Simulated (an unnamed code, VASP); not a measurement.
## Two plane-wave programs on LiNbO3

```
Li Nb O
1.0
     2.64490    1.52703    4.61617
    -2.64490    1.52703    4.61617
     0.00000   -3.05407    4.61617
Li Nb O
2 2 6
Direct
  0.25000 0.25000 0.25000
  0.75000 0.75000 0.75000
  0.00000 0.00000 0.00000
  0.50000 0.50000 0.50000
  0.14355 0.35645 0.75000
  0.75000 0.14355 0.35645
  0.35645 0.75000 0.14355
  0.85645 0.64355 0.25000
  0.25000 0.85645 0.64355
  0.64355 0.25000 0.85645
```

Alike in both runs: task relaxation of cell and atoms; functional PBE; k mesh 6 × 6 × 6; occupations gaussian, width 0.02 eV; no spin polarisation.

|  | VASP | unnamed code |
| --- | --- | --- |
| version | VASP 6.6.1 | unnamed code |
| potentials or method | VASP PAW PBE potentials, release 64 (Li_sv, Nb_sv, O) | scalar-relativistic, plane waves, PAW |
| plane-wave cutoff (eV) | 600 | 420 |
| valence electrons in the cell | 68 | 68 |

```csv
,VASP,unnamed code,unnamed code less VASP
"gap on the k mesh at the Fermi level, each at its own relaxed structure (eV)",2.50,2.51,+0.004
relaxed volume (Å³/atom),10.83,10.86,+0.035
relaxed length of the cell vector where the two differ most in proportion (Å),5.491,5.499,+0.0076
```

Noted on VASP's run: the cutoff is under 1.25 times that of the potentials, so the pressure is a little rough.

Cost of the runs:

- unnamed code: 36 s of wall time on 2 threads of an AMD EPYC 7R43 (Zen 3), started by `dft run input.yaml --threads 2 --pin off --max-ram 5120MiB --backend cpu --events-out ev --progress --plain --runs-dir out`.

Each time is that of a single run on a host shared with other jobs, which can slow it. The unnamed code's time covers its whole relaxation, of 8 steps. The unnamed code was a development build. These times show the scale of the cost.
